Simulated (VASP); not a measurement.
Set up this calculation in VASP 6.6.1, as the native input.

```yaml
Task: single point
Functional: PBEsol
Potentials_or_basis: VASP PAW PBE potentials, release 64 (Fe)
Cutoff: 520 eV
k_mesh: 18 × 18 × 12
Occupations: gaussian, width 0.1 eV
Spin: no spin polarisation
Dipole_correction: no
Further_INCAR_settings: ALGO = Normal; EDIFF = 1e-06; NBANDS = 15
```

The structure of Fe lies in POSCAR:

```
Fe
1.0
    2.4288997753      0.0000000000      0.0000000000
   -1.2144498877      2.1034889087      0.0000000000
    0.0000000000      0.0000000000      3.8416528492
Fe
2
Direct
    0.3333333333      0.6666666667      0.2500000000
    0.6666666667      0.3333333333      0.7500000000
```

The input as run:

INCAR

```
SYSTEM = Fe
ALGO     = Normal         ! electronic algorithm
EDIFF    = 1E-6           ! SCF threshold, eV
ENCUT    = 520            ! plane-wave cutoff, eV
GGA      = PS             ! functional
ISIF     = 2              ! what is computed and relaxed
ISMEAR   = 0              ! smearing method
LASPH    = .True.         ! aspherical terms in the spheres
LCHARG   = .False.        ! write CHGCAR
LREAL    = .False.        ! projectors in reciprocal space
LWAVE    = .False.        ! write WAVECAR
NBANDS   = 15             ! bands
NELM     = 100            ! most SCF steps
PREC     = Accurate       ! precision mode
SIGMA    = 0.1            ! smearing width, eV
```

KPOINTS

```
k-points
0
Gamma
  18 18 12
  0 0 0
```

Potentials or basis: VASP PAW PBE potentials, release 64 (Fe).

The run is started by

```bash
$ cat potpaw_PBE.64/Fe/POTCAR > POTCAR
$ mpirun -np 1 vasp_std > vasp.out
```

It gave:

```json
{
  "Pressure": "-0.5 GPa",
  "Band gap on the k mesh": "zero (band 8 reaches 8.15 eV, above the bottom of band 9 at 6.10 eV)"
}
```

Caveat: the PAW data sets were made with another functional, which shifts forces and pressure a little; the run has no spin polarisation.

Run time: 89 s on 1 thread of Intel(R) Xeon(R) Platinum 8259CL CPU @ 2.50GHz (Skylake/Cascade Lake) (shared host), peak memory 0.18 GiB.
